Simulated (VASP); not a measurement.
A run of VASP 6.6.1:

File POSCAR:

```
CdSe
1.0
    4.3407367210      0.0000000000      0.0000000000
   -2.1703683605      3.7591882716      0.0000000000
    0.0000000000      0.0000000000      7.0761065049
Cd Se
2 2
Direct
    0.3333333333      0.6666666667      0.0045109626
    0.6666666667      0.3333333333      0.5045109626
    0.3333333333      0.6666666667      0.3804890374
    0.6666666667      0.3333333333      0.8804890374
```

INCAR.step1

```
  PREC = Accurate
  ENCUT = 520
  ISMEAR = 0
  SIGMA = 0.02
  LREAL = F
  LASPH = T
  NELM = 60
  NBANDS = 26
  GGA = PE
  ALGO = Normal
  EDIFF = 1E-4
  LWAVE = T
  LCHARG = F
```

Contents of INCAR.step2:

```
  PREC = Accurate
  ENCUT = 520
  EDIFF = 1E-7
  ISMEAR = 0
  SIGMA = 0.02
  LREAL = F
  LASPH = T
  NELM = 60
  ALGO = Normal
  ISIF = 2
  LWAVE = F
  LCHARG = F
  METAGGA = R2SCAN
  LMIXTAU = T
  NBANDS = 26
  ISTART = 1
```

File KPOINTS:

```
Automatic mesh
0
Gamma
  6 6 4
```

Potentials or basis: VASP PAW PBE potentials, release 64 (Cd, Se).

The run is started by

```sh
$ cat potpaw_PBE.64/Cd/POTCAR potpaw_PBE.64/Se/POTCAR > POTCAR
$ cp INCAR.step1 INCAR
$ mpirun -np 1 vasp_std > vasp.out
$ cp INCAR.step2 INCAR
$ mpirun -np 1 vasp_std > vasp.out
```

Hardware: 1 thread of Intel(R) Xeon(R) 6975P-C (Granite Rapids) (shared host).

Problem. How long does it take, and how much memory?

Solution. Run time: 100 s on 1 thread of Intel(R) Xeon(R) 6975P-C (Granite Rapids), on a shared host, peak memory 0.26 GiB. Counts: k points 21.
